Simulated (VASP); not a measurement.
Rb, 1 atom in the cell. Symmetry: Fm-3m, No. 225, cubic system. The conventional cell has a = 7.002 Å, b = 7.002 Å, c = 7.002 Å, α = 90.00°, β = 90.00°, γ = 90.00°. This isn't the form of Rb at room conditions, which is bcc.

- Program: VASP 6.6.1
- Task: single point
- Functional: PBEsol
- Potentials or basis: VASP PAW PBE potentials, release 64 (Rb_sv)
- Cutoff: 500 eV
- k mesh: 5 × 5 × 5
- Occupations: fermi-dirac, width 0.1 eV
- Spin: no spin polarisation
- Dipole correction: no
- Further INCAR settings: ALGO = Normal; EDIFF = 1e-06; NBANDS = 10

Potentials or basis: VASP PAW PBE potentials, release 64 (Rb_sv).

The run is started by

```sh
$ cat potpaw_PBE.64/Rb_sv/POTCAR > POTCAR
$ mpirun -np 1 vasp_std > vasp.out
```

Hardware: 1 thread of Intel Xeon 8481C, on a shared host.

Q: How long does it take, and how much memory?

A: Wall time 11 s on 1 thread of Intel Xeon 8481C, on a shared host, peak memory 0.19 GiB. Counts: scf iterations 10, k points 10.
